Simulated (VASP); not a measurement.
Here is a VASP 6.6.1 calculation.

File INCAR:

```
ALGO     = Normal         # electronic algorithm
DIPOL    = 0.5 0.5 0.695
EDIFF    = 1E-6           # SCF threshold, eV
ENCUT    = 520            # plane-wave cutoff, eV
GGA      = PS             # functional
GGA_COMPAT= F            
IDIPOL   = 3            
ISIF     = 2              # what is computed and relaxed
ISMEAR   = 0              # smearing method
IVDW     = 13             # dispersion correction
LASPH    = T              # aspherical terms in the spheres
LCHARG   = F              # write CHGCAR
LDIPOL   = T            
LREAL    = F              # projectors in reciprocal space
LWAVE    = F              # write WAVECAR
NBANDS   = 26             # bands
NELM     = 120            # most SCF steps
NELMDL   = -8           
PREC     = Accurate       # precision mode
SIGMA    = 0.04           # smearing width, eV
```

KPOINTS

```
k-points
0
Gamma
  9 9 1
```

File POSCAR:

```
C
1.0
    0.0000000287      4.9692613582      0.0000000000
   -4.3035065886     -2.4846306543      0.0000000000
    0.0000000000      0.0000000000     21.5850862099
C
8
Direct
    0.8332978707     -0.0000764899      0.6946669028
    0.8332923061      0.5000354627      0.6946669028
    0.3333333333      0.0000000000      0.6943544743
    0.3334098232      0.5000410272      0.6946669028
   -0.0000764899      0.8332978707      0.6946669028
    0.0000000000      0.3333333333      0.6943544743
    0.5000354627      0.8332923061      0.6946669028
    0.5000410272      0.3334098232      0.6946669028
```

Potentials or basis: VASP PAW PBE potentials, release 64 (C).

Command:

```bash
$ cat potpaw_PBE.64/C/POTCAR > POTCAR
$ mpirun -np 1 vasp_std > vasp.out
```

(1) Predict the largest force.

(2) What does it give for the dispersion energy per atom?

## Answers

(1) 0.092 eV/Å.

(2) -0.048 eV.

Caveat: the PAW data sets were made with another functional, which shifts forces and pressure a little.

The PBEsol+D4 single point behind this (8 atoms in its input) needed 3 min (wall time) on one MPI rank of Intel Xeon Platinum 8375C (Ice Lake). The host was shared with other jobs, which can slow a run.
